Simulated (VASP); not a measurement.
# Ni (Pm-3m) in VASP: further runs

The runs below take Ni through relaxation of cell and atoms, single point, with PBE.

All numbers are computed with VASP 6.6.1; they aren't measurements. Logs are shortened: lines on timing, memory, paths and dates and some standing lists are left out, and cuts for length are marked.

## 1. The cell of the first run

It takes space group Pm-3m (No. 221, cubic). The conventional cell has a = 2.278 Å, b = 2.278 Å, c = 2.278 Å, α = 90.00°, β = 90.00°, γ = 90.00°. Ni (site symmetry m-3m) has 6 Ni at 2.28 Å within 3.0 Å.

## 2. Relaxation of cell and atoms, PBE

The input, INCAR:

```
SYSTEM = Ni
  ALGO = Normal
  EDIFF = 1E-6
  EDIFFG = -0.01
  ENCUT = 600
  GGA = PE
  IBRION = 2
  ISIF = 3
  ISMEAR = -1
  LASPH = .TRUE.
  LCHARG = .FALSE.
  LREAL = .FALSE.
  LWAVE = .FALSE.
  NELM = 100
  NSW = 80
  PREC = Accurate
  SIGMA = 0.1
```

The input, KPOINTS:

```
k-points
0
G
  14 14 14
  0 0 0
```

The input, POSCAR:

```
Ni
1.0
    2.2775907947      0.0000000000      0.0000000000
    0.0000000000      2.2775907947      0.0000000000
    0.0000000000      0.0000000000      2.2775907947
Ni
1
Direct
    0.0000000000      0.0000000000      0.0000000000
```

Potentials or basis: VASP PAW PBE potentials, release 64 (Ni).

The run is started by

```console
cat potpaw_PBE.64/Ni/POTCAR > POTCAR
mpirun -np 1 vasp_std > vasp.out
```

OUTCAR:

```text
SYSTEM = Ni
   EDIFF = 1E-6
   EDIFFG = -0.01
   ENCUT = 600
   GGA = PE
   IBRION = 2
   ISIF = 3
   ISMEAR = -1
   LASPH = .TRUE.
   LREAL = .FALSE.
   NELM = 100
   NSW = 80
   PREC = Accurate

 ion  position               nearest neighbor table
   1  0.000  0.000  0.000-

  LATTYP: Found a simple cubic cell.
 ALAT       =     2.2775907947

  Lattice vectors:

 A1 = (   2.2775907947,   0.0000000000,   0.0000000000)
 A2 = (   0.0000000000,   2.2775907947,   0.0000000000)
 A3 = (   0.0000000000,   0.0000000000,   2.2775907947)

Analysis of symmetry for initial positions (statically):
=====================================================================
 Subroutine PRICEL returns:
 Original cell was already a primitive cell.

 Routine SETGRP: Setting up the symmetry group for a
 simple cubic supercell.

 Subroutine GETGRP returns: Found 48 space group operations
 (whereof 48 operations were pure point group operations)
 out of a pool of 48 trial point group operations.

The static configuration has the point symmetry O_h .

Analysis of symmetry for dynamics (positions and initial velocities):
=====================================================================
 Subroutine PRICEL returns:
 Original cell was already a primitive cell.

 Routine SETGRP: Setting up the symmetry group for a
 simple cubic supercell.

 Subroutine GETGRP returns: Found 48 space group operations
 (whereof 48 operations were pure point group operations)
 out of a pool of 48 trial point group operations.

The dynamic configuration has the point symmetry O_h .

 Subroutine INISYM returns: Found 48 space group operations
 (whereof 48 operations are pure point group operations),
 and found     1 'primitive' translations

----------------------------------------------------------------------------------------

                                     Primitive cell

  volume of cell :      11.8148

  direct lattice vectors                    reciprocal lattice vectors
     2.277590795  0.000000000  0.000000000     0.439060433  0.000000000  0.000000000
     0.000000000  2.277590795  0.000000000     0.000000000  0.439060433  0.000000000
     0.000000000  0.000000000  2.277590795     0.000000000  0.000000000  0.439060433

  length of vectors
     2.277590795  2.277590795  2.277590795     0.439060433  0.439060433  0.439060433

  position of ions in fractional coordinates (direct lattice)
     0.000000000  0.000000000  0.000000000

  ion indices of the primitive-cell ions
   primitive index   ion index
                 1           1

----------------------------------------------------------------------------------------

 KPOINTS: k-points

Automatic generation of k-mesh.
 Grid dimensions read from file:
 generate k-points for:   14   14   14

 Generating k-lattice:

  Cartesian coordinates                     Fractional coordinates (reciprocal lattice)
     0.031361459  0.000000000  0.000000000     0.071428571  0.000000000  0.000000000
     0.000000000  0.031361459  0.000000000     0.000000000  0.071428571  0.000000000
     0.000000000  0.000000000  0.031361459     0.000000000  0.000000000  0.071428571

  Length of vectors
     0.031361459  0.031361459  0.031361459

  Shift w.r.t. Gamma in fractional coordinates (k-lattice)
     0.000000000  0.000000000  0.000000000

 Subroutine IBZKPT returns following result:
 ===========================================

 Found    120 irreducible k-points:

 Following reciprocal coordinates:
            Coordinates               Weight
  0.000000  0.000000  0.000000      1.000000
  0.071429  0.000000  0.000000      6.000000
  0.142857  0.000000  0.000000      6.000000
  0.214286  0.000000  0.000000      6.000000
  0.285714  0.000000  0.000000      6.000000
  0.357143  0.000000  0.000000      6.000000
[... 16 lines left out ...]
  0.285714  0.214286  0.000000     24.000000
  0.357143  0.214286  0.000000     24.000000
 [... further k-points ...]
   k-points           NKPTS =    120   k-points in BZ     NKDIM =    120   number of bands    NBANDS=      9
   number of dos      NEDOS =    301   number of ions     NIONS =      1
   total plane-waves  NPLWV =   5832
   dimension x,y,z NGX =    18 NGY =   18 NGZ =   18
   dimension x,y,z NGXF=    36 NGYF=   36 NGZF=   36
   ions per type =               1
   NGX,Y,Z   is equivalent  to a cutoff of  13.14, 13.14, 13.14 a.u.
   NGXF,Y,Z  is equivalent  to a cutoff of  26.28, 26.28, 26.28 a.u.
 SYSTEM =  Ni
   PREC   = accura    normal or accurate (medium, high low for compatibility)
   ISTART =      0    job   : 0-new  1-cont  2-samecut
   ICHARG =      2    charge: 1-file 2-atom 10-const
   ISPIN  =      1    spin polarized calculation?
   LNONCOLLINEAR =      F non collinear calculations
   LSORBIT =      F    spin-orbit coupling
   LASPH  =      T    aspherical Exc in radial PAW
   ENCUT  =  600.0 eV  44.10 Ry    6.64 a.u.   4.55  4.55  4.55*2*pi/ulx,y,z
   NELM   =    100;   NELMIN=  2; NELMDL= -5     # of ELM steps
   EDIFF  = 0.1E-05   stopping-criterion for ELM
   LREAL  =      F    real-space projection
   EDIFFG = -.1E-01   stopping-criterion for IOM
   NSW    =     80    number of steps for IOM
   IBRION =      2    ionic relax: 0-MD 1-quasi-New 2-CG
   NFREE  =      1    steps in history (QN), initial steepest desc. (CG)
   ISIF   =      3    stress and relaxation
   ISYM   =      2    0-nonsym 1-usesym 2-fastsym
   POTIM  = 0.5000    time-step for ionic-motion
   TEBEG  =    0.0;   TEEND  =   0.0 temperature during run
   PSTRESS=    0.0 pullay stress
   NELECT =      10.0000    total number of electrons
   NUPDOWN=      -1.0000    fix difference up-down
   EMIN   =  10.00;   EMAX   =-10.00  energy-range for DOS
   EFERMI =   0.00;   METHOD = LEGACY
   ISMEAR =    -1;   SIGMA  =   0.10  broadening in eV -4-tet -1-fermi 0-gaus
   EFERMI_NEDOS =   21; number of points for ismear=-14 and -15
   IALGO  =     38    algorithm
   IMIX   =      4    mixing-type and parameters
     AMIX     =   0.40;   BMIX     =  1.00
     AMIX_MAG =   1.60;   BMIX_MAG =  1.00
  volume/ion in A,a.u.               =      11.81        79.73
  Fermi-wavevector in a.u.,A,eV,Ry     =   1.548576  2.926384 32.627954  2.398087
  Thomas-Fermi vector in A             =   2.653506
   LORBIT       =      0    0 simple, 1 ext, 2 COOP (PROOUT), +10 PAW based schemes
   GGA     = PE    functional components
   LHFCALC =     F    Hartree Fock is set to
   AEXX    =    0.0000 exact exchange contribution
   IVDW    =     0    specifies the selected vdW correction
   LEPSILON=     F    determine dielectric tensor
   LRPA    =     F    only Hartree local field effects (RPA)
 conjugate gradient relaxation of ions
 non-spin polarized calculation
  energy-cutoff  :      600.00
  volume of cell :       11.81
 maximum number of plane-waves:       407
   NGX =  9   NGY =  9   NGZ =  9

--------------------------------------- Ionic step        1  -------------------------------------------

 number of electron      10.0000000 magnetization

 number of electron       9.9999996 magnetization

 Free energy of the ion-electron system (eV)
  ---------------------------------------------------
  ext. energy  EPLUGINS =         0.00000000
  ---------------------------------------------------
  free energy    TOTEN  =        -4.77235128 eV

  energy without entropy =       -4.69830251  energy(sigma->0) =       -4.73532690

------------------------ aborting loop because EDIFF is reached ----------------------------------------

  FORCE on cell =-STRESS in cart. coord.  units (eV):
  Direction    XX          YY          ZZ          XY          YZ          ZX
  --------------------------------------------------------------------------------------
  -------------------------------------------------------------------------------------
  Total        0.7744433      0.7744433      0.7744433     -0.0000000     -0.0000000     -0.0000000
  in kB      105.0202613    105.0202613    105.0202613     -0.0000000     -0.0000000     -0.0000000
  external PRESSURE =     105.0202613 kB  Pullay stress =       0.0000000 kB
[... 55 lines left out ...]
  energy  without entropy=       -4.7007630677  energy(sigma->0) =       -4.74229971

--------------------------------------- Ionic step        3  -------------------------------------------

 number of electron      10.0000019 magnetization

 Free energy of the ion-electron system (eV)
  ---------------------------------------------------
  ext. energy  EPLUGINS =         0.00000000
  ---------------------------------------------------
  free energy    TOTEN  =        -4.79590445 eV

  energy without entropy =       -4.71678713  energy(sigma->0) =       -4.75634579

 E-fermi :   7.4108     XC(G=0): -12.3177

 val. band max:        7.4091288757   @ k =   0.2857   0.0714   0.0714
 cond. band min:       7.4147465506   @ k =   0.5000   0.3571   0.1429
 fundamental gap:      0.0056176749
 Fermi energy:         7.4107540880

 k-point     1 :       0.0000    0.0000    0.0000
  band No.  band energies     occupation
      1      -0.5017      2.00000
      2       4.1279      2.00000
      3       4.1279      2.00000
      4       7.4574      0.77098
      5       7.4574      0.77097
      6       7.4574      0.77097
      7      26.9476      0.00000
      8      26.9476      0.00000
      9      26.9476      0.00000
[... 265 lines left out ...]
 k-point    24 :       0.3571    0.2143    0.0000
  band No.  band energies     occupation
      1       3.4958      2.00000
      2       4.7430      2.00000
      3       5.5510      2.00000
      4       6.6641      1.99886
      5       7.1481      1.86506
      6       7.2187      1.74430
      7      14.8161      0.00000
      8      22.8841      0.00000
      9      30.2524      0.00000

 [... further k-points ...]
[... 5 lines left out ...]
  --------------------------------------------------------------------------------------
  -------------------------------------------------------------------------------------
  Total        0.0002176      0.0002176      0.0002176      0.0000000      0.0000000     -0.0000000
  in kB        0.0277038      0.0277038      0.0277038      0.0000000      0.0000000     -0.0000000
  external PRESSURE =       0.0277038 kB  Pullay stress =       0.0000000 kB
[... 16 lines left out ...]
  FREE ENERGIE OF THE ION-ELECTRON SYSTEM (eV)
  ---------------------------------------------------
  free  energy   TOTEN  =        -4.7959044455 eV

  energy  without entropy=       -4.7167871256  energy(sigma->0) =       -4.75634579

 reached required accuracy - stopping structural energy minimisation
```

It took 22 s on 1 thread of Intel Xeon 6975P-C (Granite Rapids), shared host; peak memory 0.13 GiB.

Results:

| Item | Value |
| --- | --- |
| Free energy | -4.7959 eV |
| Relaxed volume | 12.58 Å³/atom |
| Relaxed cell | a = 2.326 Å, b = 2.326 Å, c = 2.326 Å, α = 90.00°, β = 90.00°, γ = 90.00° |
| Space group after relaxing (to 0.05 Å) | Pm-3m (No. 221) |
| Energy gained by relaxing | 23.6 meV/atom |
| Ionic steps | 3 |
| Pressure after relaxing | 0.0 GPa |
| Band gap on the k mesh | zero (band 5 reaches 8.22 eV, above the bottom of band 6 at 6.94 eV) |

The path:
| step | energy change (eV) | largest force (eV/Å) | pressure (GPa) | volume (Å³) |
| --- | --- | --- | --- | --- |
| 1 | 0.0000 | 0.0000 | 10.50 | 11.81 |
| 2 | -0.0115 | 0.0000 | -6.05 | 13.19 |
| 3 | -0.0236 | 0.0000 | 0.00 | 12.58 |

Final structure:
```
Ni
1.0
     2.32586    0.00000    0.00000
     0.00000    2.32586    0.00000
     0.00000    0.00000    2.32586
Ni
1
Direct
  0.00000 0.00000 0.00000
```

Levels at points of the mesh, in eV from the Fermi level:
| k point | band 1 | band 2 | band 3 | band 4 | band 5 | band 6 | band 7 | band 8 | band 9 |
| --- | --- | --- | --- | --- | --- | --- | --- | --- | --- |
| (0.00, 0.00, 0.00) | -7.91 | -3.28 | -3.28 | 0.05 | 0.05 | 0.05 | 19.54 | 19.54 | 19.54 |
| (0.50, 0.00, 0.00) | -3.71 | -2.85 | -1.00 | -1.00 | -0.97 | 0.14 | 3.86 | 24.54 | 26.74 |
| (0.50, 0.50, 0.00) | -3.88 | -2.52 | -0.79 | -0.79 | 0.75 | 5.28 | 5.28 | 11.43 | 11.43 |
| (0.50, 0.50, 0.50) | -2.93 | -2.93 | -2.93 | 0.81 | 0.81 | 11.88 | 11.88 | 11.88 | 13.89 |

Caveat: the run has no spin polarisation.

## 3. Single point, PBE

This run uses another cell than the first one, of 12.59 Å³/atom, 1.066 times its volume.

The input, INCAR:

```
ALGO = Normal
EDIFF = 1E-6
ENCUT = 520
GGA = PE
ISIF = 2
ISMEAR = -1
LASPH = True
LCHARG = True
LELF = True
LREAL = False
LVHAR = True
LWAVE = False
NBANDS = 11
NELM = 100
PREC = Accurate
SIGMA = 0.1
```

The input, KPOINTS:

```
k-points
0
Gamma
  7 7 7
```

The input, POSCAR:

```
Ni
1.0
    2.3265229988      0.0000000000      0.0000000000
    0.0000000000      2.3265229988      0.0000000000
    0.0000000000      0.0000000000      2.3265229988
Ni
1
Direct
    0.0000000000      0.0000000000      0.0000000000
```

Potentials or basis: VASP PAW PBE potentials, release 64 (Ni).

The run is started by

```console
cat potpaw_PBE.64/Ni/POTCAR > POTCAR
mpirun -np 1 vasp_std > vasp.out
```

Run time: 3.4 s. Hardware: 1 thread of Intel Xeon 6975P-C, shared host; peak memory 0.12 GiB.

The run converged. Its results:

```
Free energy            : -4.8246 eV
Pressure               : -0.5 GPa
Band gap on the k mesh : zero (band 5 reaches 7.91 eV, above the bottom of band 6 at 6.94 eV)
```

Levels at points of the mesh, in eV from the Fermi level:
| k point | band 1 | band 2 | band 3 | band 4 | band 5 | band 6 | band 7 | band 8 | band 9 | band 10 |
| --- | --- | --- | --- | --- | --- | --- | --- | --- | --- | --- |
| (0.00, 0.00, 0.00) | -7.94 | -3.31 | -3.31 | 0.02 | 0.02 | 0.02 | 19.49 | 19.49 | 19.49 | 23.31 |

Caveat: the k points lie up to 0.39 Å⁻¹ apart; the run has no spin polarisation. Spin polarisation is off, so any magnetic state and its effect on volume and gap are missing.
